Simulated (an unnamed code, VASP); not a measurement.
**One calculation of PtS2, two programs**

File POSCAR:

```
PtS2
1.0
    3.5414559606      0.0000000000      0.0000000000
   -1.7707279803      3.0669908283      0.0000000000
    0.0000000000      0.0000000000     18.4836726832
S Pt
2 1
Direct
    0.3333333333      0.6666666667      0.4328144161
    0.6666666667      0.3333333333      0.5671855839
    0.0000000000      0.0000000000      0.5000000000
```

Contents of INCAR.step1:

```
SYSTEM = PtS2
PREC = Accurate ; ENCUT = 400
EDIFF = 1E-5 ; ISMEAR = 0
SIGMA = 0.03 ; LREAL = .False.
LASPH = .True. ; NELM = 120
ALGO = Normal ; ISIF = 2
LWAVE = .True. ; LCHARG = .False.
LDIPOL = .True. ; IDIPOL = 3
DIPOL = 0.5 0.5 0.500 ; GGA = PE
NBANDS = 18 ; GGA_COMPAT = .False.
NELMDL = -8
```

INCAR.step2

```
SYSTEM = PtS2
PREC = Accurate ; ENCUT = 400
EDIFF = 1E-6 ; ISMEAR = 0
SIGMA = 0.03 ; LREAL = .False.
LASPH = .True. ; NELM = 120
ALGO = Normal ; ISIF = 2
LWAVE = .False. ; LCHARG = .False.
LDIPOL = .True. ; IDIPOL = 3
DIPOL = 0.5 0.5 0.500 ; GGA = PE
LHFCALC = .True. ; AEXX = 0.25
PRECFOCK = Normal ; ISTART = 1
NBANDS = 18 ; GGA_COMPAT = .False.
```

Contents of KPOINTS:

```
Automatic mesh
0
Gamma
  6 6 1
  0 0 0
```

Input for the unnamed code:

```yaml
crystal:
  lattice:
    - [3.5414559606, 0.0, 0.0]
    - [-1.7707279803, 3.0669908283, 0.0]
    - [0.0, 0.0, 18.4836726832]
  atoms:
    - { symbol: S, position: [0.3333333333, 0.6666666667, 0.4328144161] }
    - { symbol: Pt, position: [0.0, 0.0, 0.5] }
    - { symbol: S, position: [0.6666666667, 0.3333333333, 0.5671855839] }
basis:
  ecutwfc: 420
kpoints:
  mp_grid: { grid: [6, 6, 1] }
hamiltonian:
  xc: pbe0
  pseudopotentials: { kind: paw, paw: { folder: soft_1 } }
scf:
  occupations: { method: gaussian, width: 0.03 }
  n_extra_bands: 7
  max_iter: 160
output:
  eigenvalues: true
  write_density: true
  write_potential: true
  elf: true
  volumetric_format: npy
efield:
  axis: 3
  dipole_correction: true
```

Alike in both runs: task single point; functional PBE0; k mesh 6 × 6 × 1; occupations gaussian, width 0.03 eV; no spin polarisation.

|  | VASP | unnamed code |
| --- | --- | --- |
| version | VASP 6.6.1 | unnamed code |
| potentials or method | VASP PAW PBE potentials, release 64 (S, Pt) | scalar-relativistic, plane waves, PAW |
| plane-wave cutoff (eV) | 400 | 420 |
| valence electrons in the cell | 22 | 30 |

```tsv
	VASP	unnamed code	unnamed code less VASP
gap on the k mesh at the Fermi level (eV)	3.63	3.63	-0.009
least direct gap on the mesh (eV)	3.71	3.70	-0.006
```

VASP's potentials hold 22 valence electrons a cell and the unnamed code's 30, so a difference there can come from the potentials and not from the codes. The unnamed code's warnings: xc potential rough in thin density.

Neither program's run includes spin-orbit coupling.

How long it took:

|  | unnamed code | VASP |
| --- | --- | --- |
| wall time | 13 s | not given |
| run on | 4 threads | 1 core |
| processor | Intel Xeon 6975P-C (Granite Rapids) | virtual AMD Turin |
| launch command | `dft run input.yaml --threads 4 --pin off --max-ram 10240MiB --backend cpu --events-out ev --progress --plain --runs-dir out` | `mpirun -np 1 vasp_std > vasp.out` |

Each time is that of a single run on a host shared with other jobs, which can slow it. A time includes anything else that the run computed. The unnamed code was a development build. These times show the scale of the cost.
